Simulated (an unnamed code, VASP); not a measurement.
# One calculation of ZnO, two programs

INCAR

```
PREC     = Accurate       # precision mode
ENCUT    = 520            # plane-wave cutoff, eV
EDIFF    = 1E-7           # SCF threshold, eV
ISMEAR   = 0              # smearing method
SIGMA    = 0.02           # smearing width, eV
LREAL    = F              # projectors in reciprocal space
LASPH    = T              # aspherical terms in the spheres
NELM     = 100            # most SCF steps
ALGO     = Normal         # electronic algorithm
ISIF     = 2              # what is computed and relaxed
LWAVE    = F              # write WAVECAR
LCHARG   = F              # write CHGCAR
GGA      = PE             # functional
NBANDS   = 46             # bands
```

The input KPOINTS:

```
regular mesh
0
Gamma
  6 6 8
```

POSCAR

```
ZnO
1.0
    5.5175700700      0.0000000000      0.0000000000
    0.0000000000      5.5175700700      0.0000000000
    0.0000000000      0.0000000000      3.2587787700
Zn O
4 4
Direct
    0.1819728400      0.1819728400      0.5000000000
    0.8180271600      0.8180271600      0.5000000000
    0.6819728400      0.3180271600      0.0000000000
    0.3180271600      0.6819728400      0.0000000000
    0.8172472300      0.1827527700      0.5000000000
    0.1827527700      0.8172472300      0.5000000000
    0.6827527700      0.6827527700      0.0000000000
    0.3172472300      0.3172472300      0.0000000000
```

Input for the unnamed code:

```yaml
crystal:
  lattice:
    - [5.51757007, 0.0, 0.0]
    - [0.0, 5.51757007, 0.0]
    - [0.0, 0.0, 3.25877877]
  atoms:
    - { symbol: Zn, position: [0.18197284, 0.18197284, 0.5] }
    - { symbol: Zn, position: [0.81802716, 0.81802716, 0.5] }
    - { symbol: Zn, position: [0.68197284, 0.31802716, 0.0] }
    - { symbol: Zn, position: [0.31802716, 0.68197284, 0.0] }
    - { symbol: O, position: [0.81724723, 0.18275277, 0.5] }
    - { symbol: O, position: [0.18275277, 0.81724723, 0.5] }
    - { symbol: O, position: [0.68275277, 0.68275277, 0.0] }
    - { symbol: O, position: [0.31724723, 0.31724723, 0.0] }
basis:
  ecutwfc: 420
kpoints:
  mp_grid: { grid: [6, 6, 8] }
hamiltonian:
  xc: pbe
scf:
  occupations: { method: gaussian, width: 0.02 }
output:
  forces: true
  stress: true
  eigenvalues: true
  populations: true
  write_density: true
  write_potential: true
  elf: true
  volumetric_format: npy
```

Alike in both runs: task single point; functional PBE; k mesh 6 × 6 × 8; occupations gaussian, width 0.02 eV; no spin polarisation.

```csv
,VASP,unnamed code
version,VASP 6.6.1,unnamed code
potentials or method,"VASP PAW PBE potentials, release 64 (Zn, O)","scalar-relativistic, plane waves, PAW"
plane-wave cutoff (eV),520,420
valence electrons in the cell,72,72
```

```csv
,VASP,unnamed code,unnamed code less VASP
gap on the k mesh at the Fermi level (eV),0.80,0.81,+0.013
least direct gap on the mesh (eV),0.80,0.81,+0.013
pressure (GPa),6.0,5.0,-1.04
"traceless stress, the component that is largest in VASP (GPa)",0.27,0.09,-0.186
rms of the force components (eV/Å),0.014,0.015,+0.0007
```

Atom by atom the forces differ by 0.001 eV/Å (rms over components). The functional is the same, so the differences come from potentials, cutoffs and numerics.

Cost of the runs:

- unnamed code: 17 s of wall time on 2 threads of an Intel Xeon at 2.5 GHz (Skylake/Cascade Lake), started by `dft run input.yaml --threads 2 --pin off --max-ram 5120MiB --backend cpu --events-out ev --progress --plain --runs-dir out`.

Each time is that of a single run on a host shared with other jobs, which can slow it. A time includes anything else that the run computed. The unnamed code was a development build.
